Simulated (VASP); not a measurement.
Set up this calculation in VASP 6.6.1, as the native input.

```
Task                   : single point
Functional             : PBE
Dispersion             : D3(BJ)
Potentials or basis    : VASP PAW PBE potentials, release 64 (Al, N)
Cutoff                 : 520 eV
k mesh                 : 9 × 9 × 1
Occupations            : gaussian, width 0.05 eV
Spin                   : no spin polarisation
Dipole correction      : yes
Further INCAR settings : ALGO = Normal; EDIFF = 1e-06; NBANDS = 16; NELMDL = -8
```

The structure of AlN lies in POSCAR:

```
AlN
1.0
    3.1210849907      0.0000000000      0.0000000000
   -1.5605424954      2.7029388893      0.0000000000
    0.0000000000      0.0000000000     17.5000000000
Al N
2 2
Direct
    0.3333333333      0.6666666667      0.2571428571
    0.5555555556      0.4444444444      0.4725714286
    0.6666666667      0.3333333333      0.2571428571
    0.2222222222      0.7777777778      0.4725714286
```

This cell differs from its parent crystal: layers slid over each other.

The input as run:

INCAR

```
PREC     = Accurate       # precision mode
ENCUT    = 520            # plane-wave cutoff, eV
EDIFF    = 1E-6           # SCF threshold, eV
ISMEAR   = 0              # smearing method
SIGMA    = 0.05           # smearing width, eV
LREAL    = F              # projectors in reciprocal space
LASPH    = T              # aspherical terms in the spheres
NELM     = 120            # most SCF steps
ALGO     = Normal         # electronic algorithm
ISIF     = 2              # what is computed and relaxed
LWAVE    = F              # write WAVECAR
LCHARG   = F              # write CHGCAR
LDIPOL   = T            
IDIPOL   = 3            
DIPOL    = 0.5 0.5 0.365
GGA      = PE             # functional
IVDW     = 12             # dispersion correction
NBANDS   = 16             # bands
GGA_COMPAT= F            
NELMDL   = -8
```

KPOINTS

```
regular mesh
0
Gamma
  9 9 1
```

Potentials or basis: VASP PAW PBE potentials, release 64 (Al, N).

Launch:

```sh
$ cat potpaw_PBE.64/Al/POTCAR potpaw_PBE.64/N/POTCAR > POTCAR
$ mpirun -np 1 vasp_std > vasp.out
```

Results of the run:

| Property | Result |
| --- | --- |
| Largest force | 0.193 eV/Å |
| Band gap on the k mesh | 2.53 eV (least direct gap 3.26 eV) |
| Dispersion energy per atom | -0.129 eV |

Caveat: the cell differs from its parent crystal (layers slid over each other).

Wall time 94 s on 1 thread of Intel(R) Xeon(R) Processor (Emerald Rapids), on a shared host, peak memory 0.28 GiB.
